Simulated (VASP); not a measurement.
Here is a VASP 6.6.1 calculation.

Contents of INCAR:

```
SYSTEM = HfSnTe4
ALGO     = Normal         ! electronic algorithm
EDIFF    = 1E-6           ! SCF threshold, eV
ENCUT    = 500            ! plane-wave cutoff, eV
GGA      = PE             ! functional
GGA_COMPAT= .False.      
ISIF     = 2              ! what is computed and relaxed
ISMEAR   = 0              ! smearing method
LASPH    = .True.         ! aspherical terms in the spheres
LCHARG   = .False.        ! write CHGCAR
LREAL    = .False.        ! projectors in reciprocal space
LWAVE    = .False.        ! write WAVECAR
NBANDS   = 33             ! bands
NELM     = 120            ! most SCF steps
PREC     = Accurate       ! precision mode
SIGMA    = 0.1            ! smearing width, eV
```

Contents of KPOINTS:

```
k-points
0
Gamma
  4 4 4
  0 0 0
```

The input POSCAR:

```
HfSnTe4
1.0
    7.2791380000      0.0000000000      0.0000000000
    0.0000000000      3.9887052000      0.0000000000
   -0.0793855000      0.0000000000      7.4279856000
Hf Sn Te
1 1 4
Direct
    0.5000000000      0.5000000000      0.0000000000
    0.0000000000      0.0000000000      0.0000000000
    0.1856470000      0.5000000000      0.2373140000
    0.6583750000      0.0000000000      0.2387180000
    0.3416250000      0.0000000000      0.7612820000
    0.8143530000      0.5000000000      0.7626860000
```

Potentials or basis: VASP PAW PBE potentials, release 64 (Hf_pv, Sn_d, Te).

Launch:

```sh
$ cat potpaw_PBE.64/Hf_pv/POTCAR potpaw_PBE.64/Sn_d/POTCAR potpaw_PBE.64/Te/POTCAR > POTCAR
$ mpirun -np 1 vasp_std > vasp.out
```

Estimate the band gap on the k mesh.

zero (bands 24 and 25 overlap by 0.98 eV).

Estimate the largest force.

0.111 eV/Å.

Estimate the pressure.

0.1 GPa.

Forces on the atoms (eV/Å):
```
Hf   0.000  0.000  0.000
Sn   0.000  0.000  0.000
Te   0.111  0.000 -0.004
Te   0.043  0.000 -0.023
Te  -0.043  0.000  0.023
Te  -0.111  0.000  0.004
```

Caveat: the k points lie up to 0.39 Å⁻¹ apart, too coarse for converged energies and pressures of a metal; spin-orbit coupling is left out, which moves the levels of the heavy elements; this functional lacks dispersion, which binds layers or chains, so the pressure and a relaxed spacing across them are unreliable.

Run time: the PBE single point behind this (6 atoms in its input) needed 2.6 min (wall time) on one MPI rank of virtual AMD Turin. The host was shared with other jobs.
